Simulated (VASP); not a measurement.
The system is Ta3Se.

```xyz
8
Lattice="6.0575 0.0000 0.0000 -3.0288 5.2460 0.0000 0.0000 0.0000 4.8621" Properties=species:S:1:pos:R:3 pbc="T T T"
Ta    3.0288    3.4938    1.2155
Ta   -1.5114    4.3699    3.6466
Ta    1.5174    0.8761    1.2155
Ta    0.0000    1.7522    3.6466
Ta    4.5401    0.8761    1.2155
Ta    1.5114    4.3699    3.6466
Se    0.0000    3.4973    1.2155
Se    3.0288    1.7487    3.6466
```

* Program: VASP 6.6.1
* Task: relaxation of cell and atoms
* Functional: r2SCAN
* Potentials or basis: VASP PAW PBE potentials, release 64 (Ta_pv, Se)
* Cutoff: 600 eV
* k mesh: 3 × 3 × 4
* Occupations: gaussian, width 0.1 eV
* Spin: no spin polarisation

At the start: pressure -14.1 GPa; volume 19.31 Å³/atom.

Q: How do energy, volume and symmetry change on relaxing?

A: Over 8 steps the energy falls by 148.7 meV/atom and the volume is 17.49 Å³/atom (-9.5 %); space group P6_3/mmc (No. 194, to 0.1 Å) before and after.

The path:
| step | energy change (eV) | largest force (eV/Å) | pressure (GPa) | volume (Å³) |
| --- | --- | --- | --- | --- |
| 1 | 0.0000 | 1.2942 | -14.08 | 154.51 |
| 2 | 0.9633 | 1.0218 | 39.05 | 119.47 |
| 3 | -0.9943 | 0.8817 | 1.47 | 138.15 |
| 4 | -0.9969 | 0.8497 | 2.27 | 137.54 |
| 5 | -1.1824 | 0.1453 | 1.51 | 138.87 |
| 6 | -1.1846 | 0.0408 | 1.49 | 138.75 |
| 7 | -1.1787 | 0.1207 | -2.02 | 141.60 |
| 8 | -1.1900 | 0.0273 | 0.02 | 139.90 |

Final structure:
```yaml
crystal:
  lattice:
    - [5.74550, 0.00000, 0.00000]
    - [-2.87275, 4.97575, 0.00000]
    - [0.00000, 0.00000, 4.89370]
  atoms:
    - { symbol: Ta, position: [0.83912, 0.67824, 0.25000] }
    - { symbol: Ta, position: [0.16088, 0.83912, 0.75000] }
    - { symbol: Ta, position: [0.32176, 0.16088, 0.25000] }
    - { symbol: Ta, position: [0.16088, 0.32176, 0.75000] }
    - { symbol: Ta, position: [0.83912, 0.16088, 0.25000] }
    - { symbol: Ta, position: [0.67824, 0.83912, 0.75000] }
    - { symbol: Se, position: [0.33333, 0.66667, 0.25000] }
    - { symbol: Se, position: [0.66667, 0.33333, 0.75000] }
```

Caveat: the k points lie up to 0.42 Å⁻¹ apart in the final cell, too coarse for converged energies and pressures of a metal; the PAW data sets were made with another functional, which shifts forces and pressure a little.

Time and hardware: the r2SCAN cell relaxation behind this (8 atoms in its input) took 30 min (wall time) on one MPI rank of Intel Xeon 8259CL. Command: `mpirun -np 1 vasp_std > vasp.out`. The host was shared with other jobs.
